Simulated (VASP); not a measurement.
# BaTe in VASP: further runs

Runs on BaTe. Level: PBEsol. Tasks: single point.

All numbers are computed with VASP 6.6.1; they aren't measurements. Logs are shortened: lines on timing, memory, paths and dates and some standing lists are left out, and cuts for length are marked.

## (1) The cell of the first run

Symmetry: Pm-3m, No. 221, cubic system. The conventional cell has a = 4.603 Å, b = 4.603 Å, c = 4.603 Å, α = 90.00°, β = 90.00°, γ = 90.00°. Ba (site symmetry m-3m) has 8 Te at 3.99 Å and 6 Ba at 4.60 Å within 5.2 Å. Te (site symmetry m-3m) has 8 Ba at 3.99 Å and 6 Te at 4.60 Å within 5.2 Å.

## (2) Single point, PBEsol (strain +0.080 along x and y, +0.080 along z)

Input file INCAR:

```
PREC = Accurate
ENCUT = 520
EDIFF = 1E-6
ISMEAR = 0
SIGMA = 0.05
LREAL = False
LASPH = True
NELM = 80
ALGO = Normal
ISIF = 2
LWAVE = False
LCHARG = False
GGA = PS
NBANDS = 15
```

Input file KPOINTS:

```
Automatic mesh
0
Gamma
  6 6 6
```

Input file POSCAR:

```
BaTe
1.0
    4.6034632800      0.0000000000      0.0000000000
    0.0000000000      4.6034632800      0.0000000000
    0.0000000000      0.0000000000      4.6034632800
Ba Te
1 1
Direct
    0.0000000000      0.0000000000      0.0000000000
    0.5000000000      0.5000000000      0.5000000000
```

Potentials or basis: VASP PAW PBE potentials, release 64 (Ba_sv, Te).

Command:

```bash
$ cat potpaw_PBE.64/Ba_sv/POTCAR potpaw_PBE.64/Te/POTCAR > POTCAR
$ mpirun -np 1 vasp_std > vasp.out
```

OUTCAR:

```text
PREC = Accurate
   ENCUT = 520
   EDIFF = 1E-6
   ISMEAR = 0
   LREAL = False
   LASPH = True
   NELM = 80
   ISIF = 2
   GGA = PS

 ion  position               nearest neighbor table
   1  0.000  0.000  0.000-   2 3.99   2 3.99   2 3.99   2 3.99   2 3.99   2 3.99   2 3.99   2 3.99

   2  0.500  0.500  0.500-   1 3.99   1 3.99   1 3.99   1 3.99   1 3.99   1 3.99   1 3.99   1 3.99

  LATTYP: Found a simple cubic cell.
 ALAT       =     4.6034632800

  Lattice vectors:

 A1 = (   4.6034632800,   0.0000000000,   0.0000000000)
 A2 = (   0.0000000000,   4.6034632800,   0.0000000000)
 A3 = (   0.0000000000,   0.0000000000,   4.6034632800)

Analysis of symmetry for initial positions (statically):
=====================================================================
 Subroutine PRICEL returns:
 Original cell was already a primitive cell.

 Routine SETGRP: Setting up the symmetry group for a
 simple cubic supercell.

 Subroutine GETGRP returns: Found 48 space group operations
 (whereof 48 operations were pure point group operations)
 out of a pool of 48 trial point group operations.

The static configuration has the point symmetry O_h .

Analysis of symmetry for dynamics (positions and initial velocities):
=====================================================================
 Subroutine PRICEL returns:
 Original cell was already a primitive cell.

 Routine SETGRP: Setting up the symmetry group for a
 simple cubic supercell.

 Subroutine GETGRP returns: Found 48 space group operations
 (whereof 48 operations were pure point group operations)
 out of a pool of 48 trial point group operations.

The dynamic configuration has the point symmetry O_h .

 Subroutine INISYM returns: Found 48 space group operations
 (whereof 48 operations are pure point group operations),
 and found     1 'primitive' translations

----------------------------------------------------------------------------------------

                                     Primitive cell

  volume of cell :      97.5560

  direct lattice vectors                    reciprocal lattice vectors
     4.603463280  0.000000000  0.000000000     0.217227756  0.000000000  0.000000000
     0.000000000  4.603463280  0.000000000     0.000000000  0.217227756  0.000000000
     0.000000000  0.000000000  4.603463280     0.000000000  0.000000000  0.217227756

  length of vectors
     4.603463280  4.603463280  4.603463280     0.217227756  0.217227756  0.217227756

  position of ions in fractional coordinates (direct lattice)
     0.000000000  0.000000000  0.000000000
[... 84 lines left out ...]
   NELECT =      16.0000    total number of electrons
   NUPDOWN=      -1.0000    fix difference up-down
   EMIN   =  10.00;   EMAX   =-10.00  energy-range for DOS
   EFERMI =   0.00;   METHOD = LEGACY
   ISMEAR =     0;   SIGMA  =   0.05  broadening in eV -4-tet -1-fermi 0-gaus
   EFERMI_NEDOS =   21; number of points for ismear=-14 and -15
   IALGO  =     38    algorithm
   IMIX   =      4    mixing-type and parameters
     AMIX     =   0.40;   BMIX     =  1.00
     AMIX_MAG =   1.60;   BMIX_MAG =  1.00
  volume/ion in A,a.u.               =      48.78       329.17
  Fermi-wavevector in a.u.,A,eV,Ry     =   0.896114  1.693411 10.925765  0.803021
  Thomas-Fermi vector in A             =   2.018532
   LORBIT       =      0    0 simple, 1 ext, 2 COOP (PROOUT), +10 PAW based schemes
   GGA     = PS    functional components
   LHFCALC =     F    Hartree Fock is set to
   AEXX    =    0.0000 exact exchange contribution
   IVDW    =     0    specifies the selected vdW correction
   LEPSILON=     F    determine dielectric tensor
   LRPA    =     F    only Hartree local field effects (RPA)
 non-spin polarized calculation
 Gauss-broadening in eV      SIGMA  =   0.05
  energy-cutoff  :      520.00
  volume of cell :       97.56
 maximum number of plane-waves:      2666
 NGX is ok and might be reduce to    36

 number of electron      16.0000000 magnetization

 Free energy of the ion-electron system (eV)
  ---------------------------------------------------
  ext. energy  EPLUGINS =         0.00000000
  ---------------------------------------------------
  free energy    TOTEN  =        -8.39758070 eV

  energy without entropy =       -8.39758070  energy(sigma->0) =       -8.39758070

 E-fermi :   2.3826     XC(G=0):  -8.0177

 val. band max:        2.1534684366   @ k =   0.5000   0.5000   0.0000
 cond. band min:       3.1874374633   @ k =   0.5000   0.5000   0.0000
 fundamental gap:      1.0339690267
 Fermi energy:         2.3825629210

 k-point     1 :       0.0000    0.0000    0.0000
  band No.  band energies     occupation
      1     -26.4062      2.00000
      2     -11.4246      2.00000
      3     -11.4246      2.00000
      4     -11.4246      2.00000
      5      -7.6187      2.00000
      6       1.8097      2.00000
      7       1.8097      2.00000
      8       1.8097      2.00000
      9       3.2679      0.00000
     10       3.2679      0.00000
     11       3.3646      0.00000
     12       6.1264      0.00000
     13       6.1264      0.00000
     14       6.1264      0.00000
[... 329 lines left out ...]
      2     -11.5534      2.00000
      3     -11.5534      2.00000
      4     -11.5534      2.00000
      5      -7.0856      2.00000
      6       0.0606      2.00000
      7       0.0606      2.00000
      8       0.0606      2.00000
      9       6.1361      0.00000
     10       6.1361      0.00000
     11       6.1361      0.00000
     12       7.1019      0.00000
     13       7.1019      0.00000
     14       7.1019      0.00000
     15       7.3630      0.00000

------------------------ aborting loop because EDIFF is reached ----------------------------------------

  FORCE on cell =-STRESS in cart. coord.  units (eV):
  Direction    XX          YY          ZZ          XY          YZ          ZX
  --------------------------------------------------------------------------------------
  -------------------------------------------------------------------------------------
  Total       -3.3310950     -3.3310950     -3.3310950     -0.0000000     -0.0000000      0.0000000
  in kB      -54.7070824    -54.7070824    -54.7070824     -0.0000000     -0.0000000      0.0000000
  external PRESSURE =     -54.7070824 kB  Pullay stress =       0.0000000 kB

 VOLUME and BASIS-vectors are now :
 -----------------------------------------------------------------------------
  energy-cutoff  :      520.00
  volume of cell :       97.56
      direct lattice vectors                 reciprocal lattice vectors
     4.603463280  0.000000000  0.000000000     0.217227756  0.000000000  0.000000000
     0.000000000  4.603463280  0.000000000     0.000000000  0.217227756  0.000000000
     0.000000000  0.000000000  4.603463280     0.000000000  0.000000000  0.217227756

 POSITION                                       TOTAL-FORCE (eV/Angst)
 -----------------------------------------------------------------------------------
      0.00000      0.00000      0.00000         0.000000      0.000000      0.000000
      2.30173      2.30173      2.30173         0.000000      0.000000      0.000000
 -----------------------------------------------------------------------------------
    total drift:                               -0.000000      0.000000      0.000000

  FREE ENERGIE OF THE ION-ELECTRON SYSTEM (eV)
  ---------------------------------------------------
  free  energy   TOTEN  =        -8.3975807042 eV

  energy  without entropy=       -8.3975807042  energy(sigma->0) =       -8.39758070
```

stdout:

```text
POSCAR found type information on POSCAR BaTe
 POSCAR found :  2 types and       2 ions
 scaLAPACK will be used
 -----------------------------------------------------------------------------
|                                                                             |
|                                                                             |
|     You enforced a specific xc type in the INCAR file but a different       |
|     I HOPE YOU KNOW WHAT YOU ARE DOING!                                     |
|                                                                             |
 -----------------------------------------------------------------------------

 LDA part: xc-table for (Slater+PW92), standard interpolation
 POSCAR, INCAR and KPOINTS ok, starting setup
 FFT: planning ... GRIDC
 FFT: planning ... GRID_SOFT
 FFT: planning ... GRID
 WAVECAR not read
 entering main loop
```

Wall time 20 s (1 thread of Intel Xeon Platinum 8488C (Sapphire Rapids), shared host); peak memory 0.22 GiB.

What came out:

* Free energy: -8.3976 eV
* Pressure: -5.5 GPa
* Band gap on the k mesh: 1.03 eV

Caveat: the cell differs from its parent crystal (strain +0.080 along x and y, +0.080 along z); the cell stands under tension; the PAW data sets were made with another functional, which shifts forces and pressure a little; spin-orbit coupling is left out, which moves the levels of the heavy elements. A k mesh can miss the band edges.

## (3) Single point, PBEsol (strain -0.080 along x and y, -0.040 along z)

Input file INCAR:

```
  PREC = Accurate
  ENCUT = 520
  EDIFF = 1E-7
  ISMEAR = 0
  SIGMA = 0.05
  LREAL = False
  LASPH = True
  NELM = 80
  ALGO = Normal
  ISIF = 2
  LWAVE = False
  LCHARG = False
  GGA = PS
  NBANDS = 15
```

KPOINTS is that of step 2.

Input file POSCAR:

```
BaTe
1.0
    3.9214687200      0.0000000000      0.0000000000
    0.0000000000      3.9214687200      0.0000000000
    0.0000000000      0.0000000000      4.0919673600
Ba Te
1 1
Direct
    0.0000000000      0.0000000000      0.0000000000
    0.5000000000      0.5000000000      0.5000000000
```

Potentials or basis: VASP PAW PBE potentials, release 64 (Ba_sv, Te).

Command:

```bash
$ cat potpaw_PBE.64/Ba_sv/POTCAR potpaw_PBE.64/Te/POTCAR > POTCAR
$ mpirun -np 1 vasp_std > vasp.out
```

Run time: 26 s. Hardware: 1 thread of Intel Xeon Platinum 8488C (Sapphire Rapids), shared host; peak memory 0.19 GiB.

Results (log left out):

```
Free energy            : -8.6948 eV
Pressure               : 7.6 GPa
Band gap on the k mesh : zero (bands 8 and 9 overlap by 0.10 eV)
```

Stress tensor (GPa, compression positive):
```
8.69 0.00 0.00
0.00 8.69 0.00
0.00 0.00 5.36
```

Levels at points of the mesh, in eV from the Fermi level:
| k point | band 4 | band 5 | band 6 | band 7 | band 8 | band 9 | band 10 | band 11 | band 12 | band 13 |
| --- | --- | --- | --- | --- | --- | --- | --- | --- | --- | --- |
| (0.00, 0.00, 0.00) | -12.93 | -11.29 | -0.74 | -0.33 | -0.33 | -0.08 | 0.01 | 3.43 | 4.73 | 4.73 |
| (0.50, 0.00, 0.00) | -12.81 | -9.78 | -4.38 | -1.71 | -1.14 | 1.03 | 4.31 | 5.31 | 5.82 | 5.96 |
| (0.50, 0.50, 0.00) | -12.79 | -10.43 | -2.51 | -2.51 | -0.37 | 0.59 | 2.22 | 2.37 | 2.37 | 7.38 |
| (0.00, 0.00, 0.50) | -12.84 | -9.80 | -4.34 | -1.24 | -1.24 | 0.87 | 4.42 | 5.16 | 5.53 | 5.77 |
| (0.50, 0.00, 0.50) | -12.75 | -10.57 | -2.57 | -2.35 | 0.02 | 0.47 | 2.73 | 2.78 | 2.93 | 6.81 |
| (0.50, 0.50, 0.50) | -13.35 | -9.86 | -4.03 | -4.03 | -3.99 | 5.11 | 5.47 | 5.47 | 7.12 | 7.43 |

Caveat: the cell differs from its parent crystal (strain -0.080 along x and y, -0.040 along z); the cell stands under pressure; semilocal functionals underestimate gaps, and a narrow one can read as zero; the PAW data sets were made with another functional, which shifts forces and pressure a little; spin-orbit coupling is left out, which moves the levels of the heavy elements.

(Part 1 of 2 ends here.)

The gap in the log of VASP goes by the Fermi energy; the results here count the filled bands.